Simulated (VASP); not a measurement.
# Zr3W: single point with PBE

The system is Zr3W.

```xyz
4
Lattice="2.8661 -2.9837 0.0000 2.8661 2.9837 0.0000 0.0000 0.0000 5.1055" Properties=species:S:1:pos:R:3 pbc="T T T"
Zr    2.8661   -1.4332    0.0000
Zr    2.8661    1.4332    0.0000
Zr    0.0000    0.0000    2.5527
W     2.8661    0.0000    2.5527
```

The cell was generated, and may not be a known phase.

- Program: VASP 6.6.1
- Task: single point
- Functional: PBE
- Potentials or basis: VASP PAW PBE potentials, release 64 (Zr_sv, W_sv)
- Cutoff: 500 eV
- k mesh: 5 × 5 × 4
- Occupations: gaussian, width 0.2 eV
- Spin: no spin polarisation
- Dipole correction: no
- Further INCAR settings: ALGO = Normal; EDIFF = 1e-06; NBANDS = 33

| Item | Value |
| --- | --- |
| Pressure | 0.0 GPa |
| Largest force | 0.003 eV/Å |
| Band gap on the k mesh | zero (bands 25 and 26 overlap by 1.07 eV) |

Forces in eV/Å, atoms in the order of the input:
```
Zr   0.000 -0.003  0.000
Zr   0.000  0.003  0.000
Zr   0.000  0.000  0.000
W    0.000  0.000  0.000
```

Stress tensor (GPa, compression positive):
```
 0.17  0.00  0.00
 0.00  0.01  0.00
 0.00  0.00 -0.04
```

Levels at points of the mesh, in eV from the Fermi level:
```tsv
k point	band 22	band 23	band 24	band 25	band 26	band 27	band 28	band 29
(0.00, 0.00, 0.00)	-1.26	-0.82	-0.36	-0.09	0.14	0.36	0.84	1.30
(0.00, 0.00, 0.50)	-2.01	-1.91	-1.39	-0.34	-0.10	1.06	1.67	2.36
```

Wall time 62 s on 1 thread of Intel Xeon 8259CL, on a shared host, peak memory 0.22 GiB.

Caveat: spin-orbit coupling is left out, which moves the levels of the heavy elements.
